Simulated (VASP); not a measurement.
# BAs (m.bso): single point with PBEsol

Slab: BAs (m.bso), a slab with vacuum.

```
B As
1.0
     3.30309    0.00000    0.00000
    -1.65154    2.86056    0.00000
     0.00000    0.00000   21.56000
B As
1 1
Cartesian
  0.0000 1.9070 14.0859
  0.0000 0.0000 14.0277
```

```yaml
Program: VASP 6.6.1
Task: single point
Functional: PBEsol
Potentials_or_basis: VASP PAW PBE potentials, release 64 (B, As)
Cutoff: 420 eV
k_mesh: 12 × 12 × 1
Occupations: gaussian, width 0.04 eV
Spin: non-collinear spin, zero start, spin-orbit coupling
Starting_moments: "[[0.0, 0.0, 0.0], [0.0, 0.0, 0.0]] μB"
```

| Item | Value |
| --- | --- |
| Largest force | 0.060 eV/Å |
| Net moment | 0.00 μB per cell |
| Valence electrons inside the program's atomic spheres | B 1.91; As 3.02 |
| Work function of the upper face | 4.65 eV |
| Work function of the lower face | 4.60 eV |

Forces in eV/Å, atoms in the order of the input:
```
B    0.000  0.000 -0.060
As   0.000  0.000  0.060
```

Moments on the atoms (μB; x, y, z):
```
B   0.00 0.00 0.00
As  0.00 0.00 0.00
```

Wall time 9.7 min on 1 thread of AMD EPYC 7R13, with other jobs on the host, peak memory 0.63 GiB.

Caveat: the PAW data sets were made with another functional, which shifts forces and pressure a little.
